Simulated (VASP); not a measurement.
Wanted: the native input for a VASP 6.6.1 run.

- Task: single point
- Functional: PBE
- Potentials or basis: VASP PAW PBE potentials, release 64 (Sb, Se)
- Cutoff: 500 eV
- k mesh: 5 × 5 × 2
- Occupations: gaussian, width 0.2 eV
- Spin: no spin polarisation
- Dipole correction: no
- Further INCAR settings: ALGO = Normal; EDIFF = 1e-06; NBANDS = 22

The structure of Sb3Se2 lies in POSCAR:

```
Sb3Se2
1.0
    3.5845530428     -2.0672629816      0.0065892135
    3.5845530428      2.0672629816      0.0065892135
   -0.0107006833      0.0000000000      9.8049187481
Sb Se
3 2
Direct
    0.0000000000      0.0000000000      0.5000000000
    0.6664700828      0.6664700828      0.9151464287
    0.3335299172      0.3335299172      0.0848535713
    0.6670281050      0.6670281050      0.3332455691
    0.3329718950      0.3329718950      0.6667544309
```

The cell was generated, and may not be a known phase.

The input as run:

INCAR

```
  ALGO = Normal
  EDIFF = 1E-6
  ENCUT = 500
  GGA = PE
  GGA_COMPAT = F
  ISIF = 2
  ISMEAR = 0
  LASPH = T
  LCHARG = T
  LELF = T
  LREAL = F
  LVHAR = T
  LWAVE = F
  NBANDS = 22
  NELM = 120
  PREC = Accurate
  SIGMA = 0.2
```

KPOINTS

```
k-points
0
Gamma
  5 5 2
```

Potentials or basis: VASP PAW PBE potentials, release 64 (Sb, Se).

Command:

```sh
$ cat potpaw_PBE.64/Sb/POTCAR potpaw_PBE.64/Se/POTCAR > POTCAR
$ mpirun -np 1 vasp_std > vasp.out
```

Results of the run:

```json
{
 "Pressure": "-0.2 GPa",
 "Largest force": "0.079 eV/Å",
 "Band gap on the k mesh": "zero (an odd number of electrons rules out a gap without spin polarisation)"
}
```

Caveat: spin-orbit coupling is left out, which moves the levels of the heavy elements; an odd number of electrons without spin polarisation forces a metal; a magnetic or distorted state may lie lower.

Wall time 69 s on 1 thread of Intel Xeon 8481C, on a shared host, peak memory 0.26 GiB.
